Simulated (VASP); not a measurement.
# ZnO5 (P-6m2) in VASP: a series of runs

The runs below take ZnO5 through single point, relaxation of cell and atoms, with PBE.

All numbers are computed with VASP 6.6.1; they aren't measurements. Logs are shortened: lines on timing, memory, paths and dates and some standing lists are left out, and cuts for length are marked.

## Step 1: The cell of the first run

The structure is hexagonal, space group P-6m2 (No. 187). Conventional cell: a = 2.643 Å, b = 2.643 Å, c = 13.223 Å, α = 90.00°, β = 90.00°, γ = 120.00°. Zn (site symmetry -6m2) has 6 Zn at 2.64 Å and 6 O at 2.71 Å within 3.5 Å. Within 3.5 Å of O (site symmetry 3m) lie 9 O at 2.64 to 2.65 Å and 3 Zn at 2.71 Å. Within 3.5 Å of O (site symmetry 3m) lie 12 O at 2.64 to 2.68 Å. Within 3.5 Å of O (site symmetry -6m2) lie 12 O at 2.64 to 2.68 Å.

The cell was generated, and may not be a known phase.

## Step 2: Single point, PBE, collinear spin, ferromagnetic start

The input, INCAR:

```
SYSTEM = ZnO5
PREC     = Accurate       ! precision mode
ENCUT    = 520            ! plane-wave cutoff, eV
EDIFF    = 1E-7           ! SCF threshold, eV
ISMEAR   = 0              ! smearing method
SIGMA    = 0.1            ! smearing width, eV
LREAL    = .FALSE.        ! projectors in reciprocal space
LASPH    = .TRUE.         ! aspherical terms in the spheres
NELM     = 150            ! most SCF steps
ALGO     = Normal         ! electronic algorithm
ISIF     = 2              ! what is computed and relaxed
LWAVE    = .FALSE.        ! write WAVECAR
LCHARG   = .FALSE.        ! write CHGCAR
ISPIN    = 2              ! spin polarisation
MAGMOM   = 0 1 1 1 1 1    ! initial moments
LORBIT   = 11             ! projections on sites
GGA      = PE             ! functional
NBANDS   = 34             ! bands
```

The input, KPOINTS:

```
regular mesh
0
G
  6 6 2
  0 0 0
```

The input, POSCAR:

```
ZnO5
1.0
    2.6425274500      0.0000000000      0.0000000000
   -1.3212637300      2.2884959100      0.0000000000
    0.0000000000      0.0000000000     13.2229062600
Zn O
1 5
Direct
    0.0000000000      0.0000000000      0.0000000000
    0.6666666700      0.3333333300      0.1697627500
    0.0000000000      0.0000000000      0.3333671700
    0.6666666700      0.3333333300      0.5000000000
    0.0000000000      0.0000000000      0.6666328300
    0.6666666700      0.3333333300      0.8302372500
```

Potentials or basis: VASP PAW PBE potentials, release 64 (Zn, O).

Run with:

```sh
> cat potpaw_PBE.64/Zn/POTCAR potpaw_PBE.64/O/POTCAR > POTCAR
> mpirun -np 1 vasp_std > vasp.out
```

OUTCAR:

```text
SYSTEM = ZnO5
   PREC = Accurate
   ENCUT = 520
   EDIFF = 1E-7
   ISMEAR = 0
   LREAL = .FALSE.
   LASPH = .TRUE.
   NELM = 150
   ISIF = 2
   ISPIN = 2
   LORBIT = 11
   GGA = PE

 ion  position               nearest neighbor table
   1  0.000  0.000  0.000-
   2  0.667  0.333  0.170-
   3  0.000  0.000  0.333-
   4  0.667  0.333  0.500-
   5  0.000  0.000  0.667-
   6  0.667  0.333  0.830-

  LATTYP: Found a hexagonal cell.
 ALAT       =     2.6425274500
 C/A-ratio  =     5.0038860561

  Lattice vectors:

 A1 = (   2.6425274500,   0.0000000000,   0.0000000000)
 A2 = (  -1.3212637300,   2.2884959100,   0.0000000000)
 A3 = (   0.0000000000,   0.0000000000,  13.2229062600)

Analysis of symmetry for initial positions (statically):
=====================================================================
 Subroutine PRICEL returns:
 Original cell was already a primitive cell.

 Routine SETGRP: Setting up the symmetry group for a
 hexagonal supercell.

 Subroutine GETGRP returns: Found 12 space group operations
 (whereof 12 operations were pure point group operations)
 out of a pool of 24 trial point group operations.

The static configuration has the point symmetry D_3h.

Analysis of symmetry for dynamics (positions and initial velocities):
=====================================================================
 Subroutine PRICEL returns:
 Original cell was already a primitive cell.

 Routine SETGRP: Setting up the symmetry group for a
 hexagonal supercell.

 Subroutine GETGRP returns: Found 12 space group operations
 (whereof 12 operations were pure point group operations)
 out of a pool of 24 trial point group operations.

The dynamic configuration has the point symmetry D_3h.

Analysis of structural, dynamic, and magnetic symmetry:
=====================================================================
 Subroutine PRICEL returns:
 Original cell was already a primitive cell.

 Routine SETGRP: Setting up the symmetry group for a
 hexagonal supercell.

 Subroutine GETGRP returns: Found 12 space group operations
 (whereof 12 operations were pure point group operations)
 out of a pool of 24 trial point group operations.

The overall configuration has the point symmetry D_3h.

 Subroutine INISYM returns: Found 12 space group operations
 (whereof 12 operations are pure point group operations),
 and found     1 'primitive' translations

----------------------------------------------------------------------------------------

                                     Primitive cell

  volume of cell :      79.9644

  direct lattice vectors                    reciprocal lattice vectors
     2.642527450  0.000000000  0.000000000     0.378425586  0.218484114  0.000000000
    -1.321263730  2.288495910  0.000000000     0.000000000  0.436968227  0.000000000
     0.000000000  0.000000000 13.222906260     0.000000000  0.000000000  0.075626340

  length of vectors
     2.642527450  2.642527460 13.222906260     0.436968228  0.436968227  0.075626340

  position of ions in fractional coordinates (direct lattice)
     0.000000000  0.000000000  0.000000000
     0.666666670  0.333333330  0.169762750
     0.000000000  0.000000000  0.333367170
     0.666666670  0.333333330  0.500000000
     0.000000000  0.000000000  0.666632830
     0.666666670  0.333333330  0.830237250

  ion indices of the primitive-cell ions
   primitive index   ion index
                 1           1
                 2           2
                 3           3
                 4           4
                 5           5
                 6           6

----------------------------------------------------------------------------------------

 KPOINTS: regular mesh

Automatic generation of k-mesh.
 Grid dimensions read from file:
 generate k-points for:    6    6    2

 Generating k-lattice:

  Cartesian coordinates                     Fractional coordinates (reciprocal lattice)
     0.063070931  0.036414019  0.000000000     0.166666667  0.000000000  0.000000000
     0.000000000  0.072828038  0.000000000     0.000000000  0.166666667  0.000000000
[... 26 lines left out ...]
  0.166667  0.166667  0.500000      6.000000
  0.333333  0.166667  0.500000     12.000000
  0.333333  0.333333  0.500000      2.000000
   k-points           NKPTS =     14   k-points in BZ     NKDIM =     14   number of bands    NBANDS=     34
   number of dos      NEDOS =    301   number of ions     NIONS =      6
   total plane-waves  NPLWV =  39200
   dimension x,y,z NGX =    20 NGY =   20 NGZ =   98
   dimension x,y,z NGXF=    40 NGYF=   40 NGZF=  196
   ions per type =               1   5
   NGX,Y,Z   is equivalent  to a cutoff of  12.58, 12.58, 12.32 a.u.
   NGXF,Y,Z  is equivalent  to a cutoff of  25.16, 25.16, 24.64 a.u.
 SYSTEM =  ZnO5
   PREC   = accura    normal or accurate (medium, high low for compatibility)
   ISTART =      0    job   : 0-new  1-cont  2-samecut
   ICHARG =      2    charge: 1-file 2-atom 10-const
   ISPIN  =      2    spin polarized calculation?
   LNONCOLLINEAR =      F non collinear calculations
   LSORBIT =      F    spin-orbit coupling
   LASPH  =      T    aspherical Exc in radial PAW
   ENCUT  =  520.0 eV  38.22 Ry    6.18 a.u.   4.91  4.91 24.59*2*pi/ulx,y,z
   NELM   =    150;   NELMIN=  2; NELMDL= -5     # of ELM steps
   EDIFF  = 0.1E-06   stopping-criterion for ELM
   LREAL  =      F    real-space projection
   EDIFFG = 0.1E-05   stopping-criterion for IOM
   NSW    =      0    number of steps for IOM
   IBRION =     -1    ionic relax: 0-MD 1-quasi-New 2-CG
   NFREE  =      0    steps in history (QN), initial steepest desc. (CG)
   ISIF   =      2    stress and relaxation
   ISYM   =      2    0-nonsym 1-usesym 2-fastsym
   POTIM  = 0.5000    time-step for ionic-motion
   TEBEG  =    0.0;   TEEND  =   0.0 temperature during run
   PSTRESS=    0.0 pullay stress
   NELECT =      42.0000    total number of electrons
   NUPDOWN=      -1.0000    fix difference up-down
   EMIN   =  10.00;   EMAX   =-10.00  energy-range for DOS
   EFERMI =   0.00;   METHOD = LEGACY
   ISMEAR =     0;   SIGMA  =   0.10  broadening in eV -4-tet -1-fermi 0-gaus
   EFERMI_NEDOS =   21; number of points for ismear=-14 and -15
   IALGO  =     38    algorithm
   IMIX   =      4    mixing-type and parameters
     AMIX     =   0.40;   BMIX     =  1.00
     AMIX_MAG =   1.60;   BMIX_MAG =  1.00
  volume/ion in A,a.u.               =      13.33        89.94
  Fermi-wavevector in a.u.,A,eV,Ry     =   1.320867  2.496077 23.737942  1.744689
  Thomas-Fermi vector in A             =   2.450662
   LORBIT       =     11    0 simple, 1 ext, 2 COOP (PROOUT), +10 PAW based schemes
   GGA     = PE    functional components
   LHFCALC =     F    Hartree Fock is set to
   AEXX    =    0.0000 exact exchange contribution
   IVDW    =     0    specifies the selected vdW correction
   LEPSILON=     F    determine dielectric tensor
   LRPA    =     F    only Hartree local field effects (RPA)
 spin polarized calculation
 Gauss-broadening in eV      SIGMA  =   0.10
  energy-cutoff  :      520.00
  volume of cell :       79.96
 maximum number of plane-waves:      2193
 NGX is ok and might be reduce to    20

 number of electron      41.9999989 magnetization       9.0556147

 Free energy of the ion-electron system (eV)
  ---------------------------------------------------
  ext. energy  EPLUGINS =         0.00000000
  ---------------------------------------------------
  free energy    TOTEN  =       -15.33121139 eV

  energy without entropy =      -15.32033783  energy(sigma->0) =      -15.32577461

 E-fermi :  -1.0339     XC(G=0):  -9.7631

 val. band max:       -1.0762229259   @ k =   0.1667   0.0000   0.5000
 cond. band min:      -1.0219589094   @ k =   0.3333   0.0000   0.5000
 fundamental gap:      0.0542640166
 Fermi energy:        -1.0339382555

 spin component 1

 k-point     1 :       0.0000    0.0000    0.0000
  band No.  band energies     occupation
      1     -20.1818      1.00000
      2     -19.9327      1.00000
      3     -19.4895      1.00000
      4     -19.1698      1.00000
      5     -18.9843      1.00000
      6      -9.2671      1.00000
[... 493 lines left out ...]
     32      15.3634      0.00000
     33      15.4638      0.00000
 Fermi energy:        -1.0339382555

 spin component 2

 k-point     1 :       0.0000    0.0000    0.0000
  band No.  band energies     occupation
      1     -17.2551      1.00000
      2     -17.1396      1.00000
      3     -16.6915      1.00000
      4     -16.1608      1.00000
      5     -15.6594      1.00000
      6      -9.2521      1.00000
[... 493 lines left out ...]
     32      16.1972      0.00000
     33      16.5808      0.00000
 [bands above 33 left out]

------------------------ aborting loop because EDIFF is reached ----------------------------------------

  FORCE on cell =-STRESS in cart. coord.  units (eV):
  Direction    XX          YY          ZZ          XY          YZ          ZX
  --------------------------------------------------------------------------------------
  -------------------------------------------------------------------------------------
  Total       -2.3646892     -2.3646892     -6.1020921      0.0000000      0.0000000      0.0000000
  in kB      -47.3792396    -47.3792400   -122.2623605      0.0000001      0.0000000      0.0000000
  external PRESSURE =     -72.3402800 kB  Pullay stress =       0.0000000 kB

 VOLUME and BASIS-vectors are now :
 -----------------------------------------------------------------------------
  energy-cutoff  :      520.00
  volume of cell :       79.96
      direct lattice vectors                 reciprocal lattice vectors
     2.642527450  0.000000000  0.000000000     0.378425586  0.218484114  0.000000000
    -1.321263730  2.288495910  0.000000000     0.000000000  0.436968227  0.000000000
     0.000000000  0.000000000 13.222906260     0.000000000  0.000000000  0.075626340

 POSITION                                       TOTAL-FORCE (eV/Angst)
 -----------------------------------------------------------------------------------
      0.00000      0.00000      0.00000        -0.000000     -0.000000      0.000000
      1.32126      0.76283      2.24476         0.000000      0.000000     -0.947828
      0.00000      0.00000      4.40808        -0.000000     -0.000000      0.089411
      1.32126      0.76283      6.61145         0.000000      0.000000      0.000000
      0.00000      0.00000      8.81482        -0.000000     -0.000000     -0.089411
      1.32126      0.76283     10.97815        -0.000000     -0.000000      0.947828
 -----------------------------------------------------------------------------------
    total drift:                               -0.000047      0.000027      0.000000

  FREE ENERGIE OF THE ION-ELECTRON SYSTEM (eV)
  ---------------------------------------------------
  free  energy   TOTEN  =       -15.3312113907 eV

  energy  without entropy=      -15.3203378324  energy(sigma->0) =      -15.32577461

 total charge

# of ion       s       p       d       tot
------------------------------------------
    1        0.557   0.301   9.752  10.611
    2        1.628   2.980   0.000   4.608
    3        1.638   2.889   0.000   4.526
    4        1.635   2.902   0.000   4.537
    5        1.638   2.889   0.000   4.526
    6        1.628   2.980   0.000   4.608
--------------------------------------------------
tot          8.724  14.940   9.752  33.416

 magnetization (x)

# of ion       s       p       d       tot
------------------------------------------
    1        0.001  -0.039   0.007  -0.031
    2        0.015   1.300   0.000   1.315
    3        0.017   1.680   0.000   1.697
    4        0.018   1.655   0.000   1.673
    5        0.017   1.680   0.000   1.697
    6        0.015   1.300   0.000   1.315
--------------------------------------------------
tot          0.082   7.578   0.007   7.667
```

Run time: 56 s. Hardware: 1 thread of Intel Xeon 6975P-C (Granite Rapids), shared host; peak memory 0.24 GiB.

Results:

| Quantity | Value |
| --- | --- |
| Free energy | -15.3312 eV |
| Pressure | -7.2 GPa |
| Largest force | 0.948 eV/Å |
| Net moment | 9.06 μB per cell |
| Site moments | Zn -0.03; O +1.31, +1.70, +1.67 (each value once) μB |
| Valence electrons inside the program's atomic spheres | Zn 10.61; O 4.61, 4.53, 4.54 (each value once) |

Forces on the atoms (eV/Å):
```
Zn   0.000  0.000  0.000
O    0.000  0.000 -0.948
O    0.000  0.000  0.089
O    0.000  0.000  0.000
O    0.000  0.000 -0.089
O    0.000  0.000  0.948
```

Stress tensor (GPa, compression positive):
```
 -4.74   0.00   0.00
  0.00  -4.74   0.00
  0.00   0.00 -12.23
```

Levels at points of the mesh, in eV from the Fermi level:
Spin up:
| k point | band 23 | band 24 | band 25 | band 26 | band 27 | band 28 | band 29 | band 30 |
| --- | --- | --- | --- | --- | --- | --- | --- | --- |
| (0.00, 0.00, 0.00) | -1.11 | -1.11 | -1.11 | -1.11 | 4.62 | 11.03 | 12.49 | 12.73 |
| (0.50, 0.00, 0.00) | -1.82 | -1.65 | -1.59 | 0.93 | 2.49 | 8.72 | 12.51 | 13.65 |
| (0.00, 0.00, 0.50) | -1.11 | -1.10 | -1.10 | -0.96 | 4.61 | 11.19 | 11.86 | 13.81 |
| (0.50, 0.00, 0.50) | -1.81 | -1.67 | -1.58 | 0.93 | 2.49 | 8.72 | 12.51 | 13.65 |
Spin down:
```
           k point  band 13  band 14  band 15  band 16  band 17  band 18  band 19  band 20  band 21  band 22
(0.00, 0.00, 0.00)    -1.21    -1.04     1.18     1.73     1.96     1.96     1.97     1.97     2.15     2.15
(0.50, 0.00, 0.00)    -2.16    -1.80    -1.59    -0.90    -0.30     0.76     0.91     1.04     1.12     1.38
(0.00, 0.00, 0.50)    -1.90     0.06     0.29     1.96     1.96     1.97     1.97     2.07     2.15     2.15
(0.50, 0.00, 0.50)    -2.12    -2.03    -1.26    -1.15    -0.10     0.40     1.06     1.10     1.34     1.36
```

Caveat: the k points lie up to 0.46 Å⁻¹ apart.

## Step 3: Relaxation of cell and atoms, PBE, collinear spin, ferromagnetic start

The input, INCAR:

```
  PREC = Accurate
  ENCUT = 600
  EDIFF = 1E-7
  ISMEAR = 0
  SIGMA = 0.1
  LREAL = F
  LASPH = T
  NELM = 150
  ALGO = Normal
  ISIF = 3
  LWAVE = F
  LCHARG = F
  ISPIN = 2
  MAGMOM = 0 1 1 1 1 1
  LORBIT = 11
  GGA = PE
  IBRION = 2
  NSW = 90
  EDIFFG = -0.04
```

The input, KPOINTS:

```
Automatic mesh
0
Gamma
  6 6 2
```

POSCAR is that of step 2.

Potentials or basis: VASP PAW PBE potentials, release 64 (Zn, O).

Run with:

```sh
> cat potpaw_PBE.64/Zn/POTCAR potpaw_PBE.64/O/POTCAR > POTCAR
> mpirun -np 1 vasp_std > vasp.out
```

It took 61 min on 1 thread of Intel Xeon 6975P-C (Granite Rapids), shared host; peak memory 0.34 GiB.

It converged, with:

* Free energy: -22.1253 eV
* Relaxed volume: 14.35 Å³/atom
* Relaxed cell: a = 3.414 Å, b = 3.414 Å, c = 8.531 Å, α = 90.00°, β = 90.00°, γ = 120.00°
* Space group after relaxing (to 0.1 Å): P-6m2 (No. 187)
* Pressure after relaxing: -0.1 GPa
* Largest force after relaxing: 0.034 eV/Å
* Band gap on the k mesh: 0.05 eV
* Net moment: -3.96 μB per cell
* Site moments: Zn -0.00; O -0.00, -0.88, -1.62 (each value once) μB
* Valence electrons inside the program's atomic spheres: Zn 10.59; O 4.89, 4.85, 4.67 (each value once)

Forces on the atoms (eV/Å):
```
Zn   0.000  0.000  0.000
O    0.000  0.000  0.022
O    0.000  0.000  0.034
O    0.000  0.000  0.000
O    0.000  0.000 -0.034
O    0.000  0.000 -0.022
```

Stress tensor (GPa, compression positive):
```
-0.12  0.00  0.00
 0.00 -0.12  0.00
 0.00  0.00  0.07
```

Final structure:
```xyz
6
Lattice="3.4140 0.0000 0.0000 -1.7070 2.9566 0.0000 0.0000 0.0000 8.5309" Properties=species:S:1:pos:R:3 pbc="T T T"
Zn    0.0000    0.0000    0.0000
O     1.7070    0.9855    0.8068
O     0.0000    0.0000    3.6124
O     1.7070    0.9855    4.2654
O     0.0000    0.0000    4.9185
O     1.7070    0.9855    7.7241
```

Levels at points of the mesh, in eV from the valence-band top:
Spin up:
```tsv
k point	band 15	band 16	band 17	band 18	band 19	band 20	band 21	band 22	band 23	band 24
(0.00, 0.00, 0.00)	-2.14	-2.14	-0.72	-0.16	-0.16	0.70	0.70	1.05	1.05	1.35
(0.50, 0.00, 0.00)	-4.25	-3.49	-2.33	-1.59	-0.11	0.59	0.84	1.87	2.15	2.91
(0.00, 0.00, 0.50)	-2.14	-2.14	-0.70	-0.16	-0.16	0.70	0.70	1.04	1.04	1.31
(0.50, 0.00, 0.50)	-4.27	-3.49	-2.29	-1.58	-0.11	0.59	0.83	1.87	2.15	2.87
```
Spin down:
| k point | band 21 | band 22 | band 23 | band 24 | band 25 | band 26 |
| --- | --- | --- | --- | --- | --- | --- |
| (0.00, 0.00, 0.00) | -1.38 | -0.17 | -0.17 | 1.34 | 2.40 | 5.58 |
| (0.50, 0.00, 0.00) | -1.55 | -0.28 | -0.11 | 2.89 | 5.25 | 6.37 |
| (0.00, 0.00, 0.50) | -1.38 | -0.17 | -0.17 | 1.30 | 2.51 | 6.01 |
| (0.50, 0.00, 0.50) | -1.55 | -0.28 | -0.11 | 2.87 | 5.17 | 6.55 |

Caveat: the k points lie up to 0.37 Å⁻¹ apart in the final cell; a cell axis changed by over 15 % at a fixed basis, so the end point is rough.

The gap in the log of VASP goes by the Fermi energy; the results here count the filled bands.